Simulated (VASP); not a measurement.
# Si (P1) in VASP: single point with r2SCAN

Aim: the single point of Si with r2SCAN.

Everything below comes from runs of VASP 6.6.1. Logs are shortened: lines on timing, memory, paths and dates and some standing lists are left out, and cuts for length are marked.

## Step 1: The cell of the first run

The typed cell holds 8 atoms: a = 5.431 Å, b = 5.431 Å, c = 5.431 Å, α = 90.00°, β = 90.00°, γ = 90.00°.

## Step 2: Single point, r2SCAN

Input file POSCAR:

```
Si
1.0
    5.4310000000      0.0000000000      0.0000000000
    0.0000000000      5.4310000000      0.0000000000
    0.0000000000      0.0000000000      5.4310000000
Si
8
Direct
    0.0110000000      0.0170000000      0.0290000000
    0.0000000000      0.5000000000      0.5000000000
    0.5000000000      0.0000000000      0.5000000000
    0.5000000000      0.5000000000      0.0000000000
    0.2500000000      0.2500000000      0.2500000000
    0.2500000000      0.7500000000      0.7500000000
    0.7500000000      0.2500000000      0.7500000000
    0.7500000000      0.7500000000      0.2500000000
```

Input file INCAR.step1:

```
PREC = Accurate
ENCUT = 550
ISMEAR = 0
SIGMA = 0.01
LREAL = False
LASPH = True
NELM = 120
NBANDS = 26
GGA = PE
ALGO = Normal
EDIFF = 1E-5
LWAVE = True
LCHARG = False
GGA_COMPAT = False
```

Input file INCAR.step2:

```
PREC = Accurate
ENCUT = 550
EDIFF = 1E-6
ISMEAR = 0
SIGMA = 0.01
LREAL = False
LASPH = True
NELM = 120
ALGO = Normal
ISIF = 2
LWAVE = False
LCHARG = False
METAGGA = R2SCAN
LMIXTAU = True
NBANDS = 26
ISTART = 1
GGA_COMPAT = False
```

Input file KPOINTS:

```
Automatic mesh
0
Gamma
  2 2 2
```

Potentials or basis: VASP PAW PBE potentials, release 64 (Si).

On the command line:

```console
cat potpaw_PBE.64/Si/POTCAR > POTCAR
cp INCAR.step1 INCAR
mpirun -np 1 vasp_std > vasp.out
cp INCAR.step2 INCAR
mpirun -np 1 vasp_std > vasp.out
```

OUTCAR:

```text
PREC = Accurate
   ENCUT = 550
   EDIFF = 1E-6
   ISMEAR = 0
   LREAL = False
   LASPH = True
   NELM = 120
   ISIF = 2
   METAGGA = R2SCAN
   ISTART = 1

 ion  position               nearest neighbor table
   1  0.011  0.017  0.029-   5 2.17   8 2.36   7 2.43   6 2.47
   2  0.000  0.500  0.500-   5 2.35   6 2.35   7 2.35   8 2.35
   3  0.500  0.000  0.500-   5 2.35   6 2.35   7 2.35   8 2.35
   4  0.500  0.500  0.000-   5 2.35   6 2.35   7 2.35   8 2.35
   5  0.250  0.250  0.250-   1 2.17   2 2.35   3 2.35   4 2.35
   6  0.250  0.750  0.750-   2 2.35   3 2.35   4 2.35   1 2.47
   7  0.750  0.250  0.750-   2 2.35   3 2.35   4 2.35   1 2.43
   8  0.750  0.750  0.250-   2 2.35   3 2.35   4 2.35   1 2.36

  LATTYP: Found a simple cubic cell.
 ALAT       =     5.4310000000

  Lattice vectors:

 A1 = (   5.4310000000,   0.0000000000,   0.0000000000)
 A2 = (   0.0000000000,   5.4310000000,   0.0000000000)
 A3 = (   0.0000000000,   0.0000000000,   5.4310000000)

Analysis of symmetry for initial positions (statically):
=====================================================================
 Subroutine PRICEL returns:
 Original cell was already a primitive cell.

 Routine SETGRP: Setting up the symmetry group for a
 simple cubic supercell.

 Subroutine GETGRP returns: Found  1 space group operations
 (whereof  1 operations were pure point group operations)
 out of a pool of 48 trial point group operations.

The static configuration has the point symmetry C_1 .

Analysis of symmetry for dynamics (positions and initial velocities):
=====================================================================
 Subroutine PRICEL returns:
 Original cell was already a primitive cell.

 Routine SETGRP: Setting up the symmetry group for a
 simple cubic supercell.

 Subroutine GETGRP returns: Found  1 space group operations
 (whereof  1 operations were pure point group operations)
 out of a pool of 48 trial point group operations.

The dynamic configuration has the point symmetry C_1 .

 Subroutine INISYM returns: Found  1 space group operations
 (whereof  1 operations are pure point group operations),
 and found     1 'primitive' translations

----------------------------------------------------------------------------------------

                                     Primitive cell

  volume of cell :     160.1915

  direct lattice vectors                    reciprocal lattice vectors
     5.431000000  0.000000000  0.000000000     0.184128153  0.000000000  0.000000000
     0.000000000  5.431000000  0.000000000     0.000000000  0.184128153  0.000000000
     0.000000000  0.000000000  5.431000000     0.000000000  0.000000000  0.184128153

  length of vectors
     5.431000000  5.431000000  5.431000000     0.184128153  0.184128153  0.184128153

  position of ions in fractional coordinates (direct lattice)
     0.011000000  0.017000000  0.029000000
     0.000000000  0.500000000  0.500000000
     0.500000000  0.000000000  0.500000000
     0.500000000  0.500000000  0.000000000
     0.250000000  0.250000000  0.250000000
     0.250000000  0.750000000  0.750000000
     0.750000000  0.250000000  0.750000000
     0.750000000  0.750000000  0.250000000

  ion indices of the primitive-cell ions
   primitive index   ion index
                 1           1
                 2           2
                 3           3
                 4           4
                 5           5
                 6           6
                 7           7
                 8           8

----------------------------------------------------------------------------------------

 KPOINTS: Automatic mesh

Automatic generation of k-mesh.
 Grid dimensions read from file:
 generate k-points for:    2    2    2

 Generating k-lattice:

  Cartesian coordinates                     Fractional coordinates (reciprocal lattice)
     0.092064077  0.000000000  0.000000000     0.500000000  0.000000000  0.000000000
     0.000000000  0.092064077  0.000000000     0.000000000  0.500000000  0.000000000
     0.000000000  0.000000000  0.092064077     0.000000000  0.000000000  0.500000000

  Length of vectors
     0.092064077  0.092064077  0.092064077

  Shift w.r.t. Gamma in fractional coordinates (k-lattice)
     0.000000000  0.000000000  0.000000000

 Subroutine IBZKPT returns following result:
 ===========================================

 Found      8 irreducible k-points:

 Following reciprocal coordinates:
            Coordinates               Weight
  0.000000  0.000000  0.000000      1.000000
  0.500000  0.000000  0.000000      1.000000
  0.000000  0.500000  0.000000      1.000000
  0.000000  0.000000  0.500000      1.000000
  0.500000  0.500000  0.000000      1.000000
  0.000000  0.500000  0.500000      1.000000
  0.500000  0.000000  0.500000      1.000000
  0.500000  0.500000  0.500000      1.000000
   k-points           NKPTS =      8   k-points in BZ     NKDIM =      8   number of bands    NBANDS=     26
   number of dos      NEDOS =    301   number of ions     NIONS =      8
   total plane-waves  NPLWV =  74088
   dimension x,y,z NGX =    42 NGY =   42 NGZ =   42
   dimension x,y,z NGXF=    84 NGYF=   84 NGZF=   84
   ions per type =               8
   NGX,Y,Z   is equivalent  to a cutoff of  12.86, 12.86, 12.86 a.u.
   NGXF,Y,Z  is equivalent  to a cutoff of  25.71, 25.71, 25.71 a.u.
 SYSTEM =  unknown system
   PREC   = accura    normal or accurate (medium, high low for compatibility)
   ISTART =      1    job   : 0-new  1-cont  2-samecut
   ICHARG =      0    charge: 1-file 2-atom 10-const
   ISPIN  =      1    spin polarized calculation?
   LNONCOLLINEAR =      F non collinear calculations
   LSORBIT =      F    spin-orbit coupling
   LASPH  =      T    aspherical Exc in radial PAW
   ENCUT  =  550.0 eV  40.42 Ry    6.36 a.u.  10.39 10.39 10.39*2*pi/ulx,y,z
   NELM   =    120;   NELMIN=  2; NELMDL=  0     # of ELM steps
   EDIFF  = 0.1E-05   stopping-criterion for ELM
   LREAL  =      F    real-space projection
   EDIFFG = 0.1E-04   stopping-criterion for IOM
   NSW    =      0    number of steps for IOM
   IBRION =     -1    ionic relax: 0-MD 1-quasi-New 2-CG
   NFREE  =      0    steps in history (QN), initial steepest desc. (CG)
   ISIF   =      2    stress and relaxation
   ISYM   =      2    0-nonsym 1-usesym 2-fastsym
   POTIM  = 0.5000    time-step for ionic-motion
   TEBEG  =    0.0;   TEEND  =   0.0 temperature during run
   PSTRESS=    0.0 pullay stress
   NELECT =      32.0000    total number of electrons
   NUPDOWN=      -1.0000    fix difference up-down
   EMIN   =  10.00;   EMAX   =-10.00  energy-range for DOS
   EFERMI =   0.00;   METHOD = LEGACY
   ISMEAR =     0;   SIGMA  =   0.01  broadening in eV -4-tet -1-fermi 0-gaus
   EFERMI_NEDOS =   21; number of points for ismear=-14 and -15
   IALGO  =     38    algorithm
   IMIX   =      4    mixing-type and parameters
     AMIX     =   0.40;   BMIX     =  1.00
     AMIX_MAG =   1.60;   BMIX_MAG =  1.00
  volume/ion in A,a.u.               =      20.02       135.13
  Fermi-wavevector in a.u.,A,eV,Ry     =   0.956999  1.808467 12.460868  0.915848
  Thomas-Fermi vector in A             =   2.085978
   LORBIT       =      0    0 simple, 1 ext, 2 COOP (PROOUT), +10 PAW based schemes
   METAGGA = R2SCAN    functional components
   LHFCALC =     F    Hartree Fock is set to
   AEXX    =    0.0000 exact exchange contribution
   IVDW    =     0    specifies the selected vdW correction
   LEPSILON=     F    determine dielectric tensor
   LRPA    =     F    only Hartree local field effects (RPA)
 non-spin polarized calculation
 Gauss-broadening in eV      SIGMA  =   0.01
  energy-cutoff  :      550.00
  volume of cell :      160.19
 maximum number of plane-waves:      4700
 NGX is ok and might be reduce to    42

 number of electron      31.9999997 magnetization

 Free energy of the ion-electron system (eV)
  ---------------------------------------------------
  ext. energy  EPLUGINS =         0.00000000
  ---------------------------------------------------
  free energy    TOTEN  =       -69.08847703 eV

  energy without entropy =      -69.08847703  energy(sigma->0) =      -69.08847703

 E-fermi :   6.0590     XC(G=0):  -9.8307

 val. band max:        5.9739526846   @ k =   0.0000   0.0000   0.0000
 cond. band min:       6.4685428917   @ k =   0.0000   0.0000   0.0000
 fundamental gap:      0.4945902071
 Fermi energy:         6.0590024339

 k-point     1 :       0.0000    0.0000    0.0000
  band No.  band energies     occupation
      1      -6.7715      2.00000
      2      -2.8106      2.00000
      3      -2.4086      2.00000
      4      -2.3881      2.00000
      5      -2.3631      2.00000
      6      -2.2695      2.00000
[... 18 lines left out ...]
     25       8.7126      0.00000
     26       9.7413      0.00000

 k-point     2 :       0.5000    0.0000    0.0000
  band No.  band energies     occupation
      1      -5.6992      2.00000
      2      -5.5689      2.00000
      3      -2.4861      2.00000
      4      -2.2145      2.00000
      5      -2.1638      2.00000
      6      -1.9914      2.00000
[... 18 lines left out ...]
     25      11.1252      0.00000
     26      11.1540      0.00000

 k-point     3 :       0.0000    0.5000    0.0000
  band No.  band energies     occupation
      1      -5.7224      2.00000
      2      -5.5436      2.00000
      3      -2.4840      2.00000
      4      -2.2143      2.00000
      5      -2.1590      2.00000
      6      -2.0048      2.00000
[... 108 lines left out ...]
 k-point     7 :       0.5000    0.0000    0.5000
  band No.  band energies     occupation
      1      -4.8875      2.00000
      2      -4.6174      2.00000
      3      -4.5467      2.00000
      4      -4.4006      2.00000
      5      -0.1752      2.00000
      6       0.0851      2.00000
[... 18 lines left out ...]
     25      11.0839      0.00000
     26      11.2743      0.00000

 k-point     8 :       0.5000    0.5000    0.5000
  band No.  band energies     occupation
      1      -4.5780      2.00000
      2      -4.2994      2.00000
      3      -4.2478      2.00000
      4      -4.1401      2.00000
      5      -1.6990      2.00000
      6      -1.5010      2.00000
[... 18 lines left out ...]
     25       9.3432      0.00000
     26       9.4285      0.00000

------------------------ aborting loop because EDIFF is reached ----------------------------------------

  FORCE on cell =-STRESS in cart. coord.  units (eV):
  Direction    XX          YY          ZZ          XY          YZ          ZX
  --------------------------------------------------------------------------------------
  -------------------------------------------------------------------------------------
  Total        1.9159062      1.8143991      1.4912576      1.7763268      1.0024415      1.2199091
  in kB       19.1622021     18.1469652     14.9150200     17.7661793     10.0260578     12.2010904
  external PRESSURE =      17.4080624 kB  Pullay stress =       0.0000000 kB

 VOLUME and BASIS-vectors are now :
 -----------------------------------------------------------------------------
  energy-cutoff  :      550.00
  volume of cell :      160.19
      direct lattice vectors                 reciprocal lattice vectors
     5.431000000  0.000000000  0.000000000     0.184128153  0.000000000  0.000000000
     0.000000000  5.431000000  0.000000000     0.000000000  0.184128153  0.000000000
     0.000000000  0.000000000  5.431000000     0.000000000  0.000000000  0.184128153

 POSITION                                       TOTAL-FORCE (eV/Angst)
 -----------------------------------------------------------------------------------
      0.05974      0.09233      0.15750        -1.364032     -1.655577     -2.399064
      0.00000      2.71550      2.71550        -0.104027      0.062106      0.113530
      2.71550      0.00000      2.71550         0.032448     -0.172390      0.113282
      2.71550      2.71550      0.00000         0.031800      0.061181     -0.306786
      1.35775      1.35775      1.35775         1.263531      1.266602      1.282383
      1.35775      4.07325      4.07325        -0.278491      0.485108      0.566942
      4.07325      1.35775      4.07325         0.346681     -0.149921      0.461245
      4.07325      4.07325      1.35775         0.072091      0.102891      0.168468
 -----------------------------------------------------------------------------------
    total drift:                               -0.000043     -0.000047     -0.000050

  FREE ENERGIE OF THE ION-ELECTRON SYSTEM (eV)
  ---------------------------------------------------
  free  energy   TOTEN  =       -69.0884770260 eV

  energy  without entropy=      -69.0884770260  energy(sigma->0) =      -69.08847703
```

Wall time 92 s (1 thread of Intel Xeon Platinum 8559C (Emerald Rapids), shared host); peak memory 0.26 GiB.

Results:

| Property | Result |
| --- | --- |
| Free energy | -69.0885 eV |
| Pressure | 1.7 GPa |
| Largest force | 3.218 eV/Å |
| Band gap on the k mesh | 0.49 eV |

Forces on the atoms (eV/Å):
```
Si  -1.364 -1.656 -2.399
Si  -0.104  0.062  0.114
Si   0.032 -0.172  0.113
Si   0.032  0.061 -0.307
Si   1.264  1.267  1.282
Si  -0.278  0.485  0.567
Si   0.347 -0.150  0.461
Si   0.072  0.103  0.168
```

Levels at points of the mesh, in eV from the valence-band top:
```tsv
k point	band 12	band 13	band 14	band 15	band 16	band 17	band 18	band 19	band 20	band 21
(0.00, 0.00, 0.00)	-3.17	-3.10	-0.44	-0.15	0.00	0.49	0.54	0.70	0.73	0.80
(0.50, 0.00, 0.00)	-3.77	-2.23	-2.21	-2.16	-2.08	1.05	1.14	3.15	3.22	4.17
(0.00, 0.50, 0.00)	-3.77	-2.28	-2.25	-2.15	-2.03	1.04	1.15	3.15	3.24	4.18
(0.00, 0.00, 0.50)	-3.76	-2.43	-2.29	-2.12	-1.94	1.01	1.17	3.17	3.30	4.21
(0.50, 0.50, 0.00)	-4.01	-1.86	-1.66	-1.59	-1.32	2.25	2.49	2.53	2.75	4.61
(0.00, 0.50, 0.50)	-4.02	-1.71	-1.63	-1.61	-1.40	2.32	2.49	2.52	2.64	4.62
(0.50, 0.00, 0.50)	-4.02	-1.75	-1.64	-1.61	-1.38	2.30	2.49	2.52	2.66	4.62
(0.50, 0.50, 0.50)	-1.51	-1.46	-1.45	-1.28	-1.11	1.62	1.63	1.65	1.73	3.06
```

Caveat: the k points lie up to 0.58 Å⁻¹ apart; the PAW data sets were made with another functional, which shifts forces and pressure a little.
